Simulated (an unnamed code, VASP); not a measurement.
Ru in VASP and in the unnamed code

```
Ru
1.0
     3.31323    1.91290    5.82078
    -3.31323    1.91290    5.82078
     0.00000   -3.82579    5.82078
Ru
12
Direct
  0.01808 0.63665 0.01808
  0.01808 0.01808 0.63665
  0.63665 0.01808 0.01808
  0.98192 0.36335 0.98192
  0.36335 0.98192 0.98192
  0.98192 0.98192 0.36335
  0.23325 0.60873 0.23325
  0.23325 0.23325 0.60873
  0.60873 0.23325 0.23325
  0.76675 0.39127 0.76675
  0.39127 0.76675 0.76675
  0.76675 0.76675 0.39127
```

Alike in both runs: functional r2SCAN; k mesh 9 × 9 × 9; occupations gaussian, width 0.1 eV; no spin polarisation.

The unnamed code relaxed the structure, and its values are those at the end. VASP's run is a single point on that final structure, the one shown.

```csv
,VASP,unnamed code
version,VASP 6.6.1,unnamed code
potentials or method,"VASP PAW PBE potentials, release 64 (Ru_pv)","scalar-relativistic, plane waves, PAW"
plane-wave cutoff (eV),520,500
valence electrons in the cell,168,192
```

The unnamed code gave:

```
gap on the k mesh at the Fermi level (eV) : none
pressure (GPa)                            : 0.0
rms of the force components (eV/Å)        : 0.001
```

Which values does VASP return?

gap on the k mesh at the Fermi level (eV): none; pressure (GPa): 1.0; rms of the force components (eV/Å): 0.064.

VASP's potentials were made for PBE, not for r2SCAN. A gap of «none» marks a metal or a gap that the smearing closes. VASP's potentials hold 168 valence electrons a cell and the unnamed code's 192, so a difference there can come from the potentials and not from the codes.
